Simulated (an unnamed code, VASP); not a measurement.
# Rb2LiOsO6 in VASP and in the unnamed code

File INCAR:

```
PREC = Accurate
ENCUT = 880
EDIFF = 1E-6
ISMEAR = -1
SIGMA = 0.1
LREAL = False
LASPH = True
NELM = 120
ALGO = Normal
ISIF = 2
LWAVE = False
LCHARG = True
GGA = PE
LELF = True
LVHAR = True
NBANDS = 48
GGA_COMPAT = False
```

Contents of KPOINTS:

```
regular mesh
0
Gamma
  4 4 4
```

Contents of POSCAR:

```
Rb2LiOsO6
1.0
    0.0000000000      4.1996570000      4.1996570000
    4.1996570000      0.0000000000      4.1996570000
    4.1996570000      4.1996570000      0.0000000000
Li Rb Os O
1 2 1 6
Direct
    0.5000000000      0.5000000000      0.5000000000
    0.2500000000      0.2500000000      0.2500000000
    0.7500000000      0.7500000000      0.7500000000
    0.0000000000      0.0000000000      0.0000000000
    0.7670000000      0.2330000000      0.2330000000
    0.2330000000      0.7670000000      0.2330000000
    0.2330000000      0.7670000000      0.7670000000
    0.7670000000      0.2330000000      0.7670000000
    0.2330000000      0.2330000000      0.7670000000
    0.7670000000      0.7670000000      0.2330000000
```

Input for the unnamed code:

```yaml
crystal:
  lattice:
    - [0.0, 4.199657, 4.199657]
    - [4.199657, 0.0, 4.199657]
    - [4.199657, 4.199657, 0.0]
  atoms:
    - { symbol: Li, position: [0.5, 0.5, 0.5] }
    - { symbol: Rb, position: [0.25, 0.25, 0.25] }
    - { symbol: Rb, position: [0.75, 0.75, 0.75] }
    - { symbol: Os, position: [0.0, 0.0, 0.0] }
    - { symbol: O, position: [0.767, 0.233, 0.233] }
    - { symbol: O, position: [0.233, 0.767, 0.233] }
    - { symbol: O, position: [0.233, 0.767, 0.767] }
    - { symbol: O, position: [0.767, 0.233, 0.767] }
    - { symbol: O, position: [0.233, 0.233, 0.767] }
    - { symbol: O, position: [0.767, 0.767, 0.233] }
  symmetry: { tolerance: 0.0003 }
kpoints:
  mp_grid: { grid: [4, 4, 4], shift: [0, 0, 0] }
magnetization:
  spin_polarized: false
scf:
  occupations: { method: fermi_dirac }
hamiltonian:
  pseudopotentials: { kind: paw }
  xc: pbe
basis:
  ecutwfc: 420
output:
  forces: true
  stress: true
  eigenvalues: true
```

Alike in both runs: task single point; functional PBE; k mesh 4 × 4 × 4; no spin polarisation.

|  | VASP | unnamed code |
| --- | --- | --- |
| version | VASP 6.6.1 | unnamed code |
| potentials or method | VASP PAW PBE potentials, release 64 (Li_sv, Rb_sv, Os_sv_GW, O) | PAW plane waves |
| plane-wave cutoff (eV) | 880 | 420 |
| occupations | fermi-dirac, width 0.1 eV | fermi-dirac |
| valence electrons in the cell | 73 | 73 |

The unnamed code gave:

| Item | Value |
| --- | --- |
| gap on the k mesh at the Fermi level (eV) | none |
| pressure (GPa) | -9.5 |
| rms of the force components (eV/Å) | 1.116 |

Q: Which values does VASP return?

A: gap on the k mesh at the Fermi level (eV): none; pressure (GPa): -9.1; rms of the force components (eV/Å): 1.087.

Atom by atom the forces differ by 0.029 eV/Å (rms over components). A gap of «none» marks a metal or a gap that the smearing closes.

Spin-orbit coupling is off throughout.

How long it took:

|  | VASP | unnamed code |
| --- | --- | --- |
| wall time | not given | 3.9 s |
| run on | 1 core | 1 thread |
| processor | Intel Xeon 6975P-C (Granite Rapids) | Arm Neoverse V1 |
| launch command | `mpirun -np 1 vasp_std > vasp.out` | `dft run input.yaml --threads 1 --pin off --max-ram 2560MiB --backend cpu --events-out ev --progress --plain --runs-dir out` |

Each run was timed once on a shared host, so it is rough. A time includes anything else that the run computed. The unnamed code was a development build.
